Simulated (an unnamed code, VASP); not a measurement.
## Rb: VASP beside the unnamed code

Contents of INCAR:

```
SYSTEM = Rb
ALGO     = Normal         ! electronic algorithm
EDIFF    = 1E-6           ! SCF threshold, eV
EDIFFG   = -0.01          ! ionic threshold
ENCUT    = 600            ! plane-wave cutoff, eV
GGA      = RP             ! functional
IBRION   = 2              ! ionic algorithm
ISIF     = 3              ! what is computed and relaxed
ISMEAR   = -1             ! smearing method
LASPH    = .TRUE.         ! aspherical terms in the spheres
LCHARG   = .FALSE.        ! write CHGCAR
LREAL    = .FALSE.        ! projectors in reciprocal space
LWAVE    = .FALSE.        ! write WAVECAR
NELM     = 80             ! most SCF steps
NSW      = 80             ! ionic steps
PREC     = Accurate       ! precision mode
SIGMA    = 0.1            ! smearing width, eV
```

The input KPOINTS:

```
k-points
0
G
  8 8 8
  0 0 0
```

File POSCAR:

```
Rb
1.0
    0.0000000000      3.5183295318      3.5183295318
    3.5183295318      0.0000000000      3.5183295318
    3.5183295318      3.5183295318      0.0000000000
Rb
1
Direct
    0.0000000000      0.0000000000      0.0000000000
```

Input for the unnamed code:

```yaml
crystal:
  lattice:
    - [0.0, 3.5183295318, 3.5183295318]
    - [3.5183295318, 0.0, 3.5183295318]
    - [3.5183295318, 3.5183295318, 0.0]
  atoms:
    - { symbol: Rb, position: [0.0, 0.0, 0.0] }
hamiltonian:
  xc: rpbe
  pseudopotentials:
    kind: paw
    paw:
      Rb: "pseudopotentials/Rb.paw"
basis:
  ecutwfc: 420
  fft_grid_basis: typed
kpoints:
  mp_grid: { grid: [8, 8, 8], shift: [0, 0, 0] }
magnetization:
  spin_polarized: false
scf:
  occupations: { method: fermi_dirac, width: 0.1 }
relax:
  max_steps: 60
  f_tol: 0.01
  cell: {}
```

Alike in both runs: task relaxation of cell and atoms; functional RPBE; k mesh 8 × 8 × 8; occupations fermi-dirac, width 0.1 eV; no spin polarisation.

|  | VASP | unnamed code |
| --- | --- | --- |
| version | VASP 6.6.1 | unnamed code |
| potentials or method | VASP PAW PBE potentials, release 64 (Rb_sv), cutoff 600 eV | plane waves (420 eV) with PAW, scalar-relativistic |
| valence electrons in the cell | 9 | 9 |

```csv
,VASP,unnamed code,unnamed code less VASP
relaxed volume (Å³/atom),101.06,101.06,-0.002
relaxed cell length with the largest relative difference (Å),5.228,5.228,0.0000
```

VASP's potentials were made for PBE, not for RPBE.

Noted on VASP's run: the volume moved by over 15 %.

How long it took:

- unnamed code: 5.2 s of wall time on 2 threads of an Intel Xeon Platinum 8488C (Sapphire Rapids), started by `dft run input.yaml --threads 2 --pin off --max-ram 5120MiB --backend cpu --events-out ev --progress --plain --runs-dir out`.

Each run was timed once on a host shared with other jobs, which can slow it. The unnamed code's time covers its whole relaxation, of 5 steps. The unnamed code was a development build.
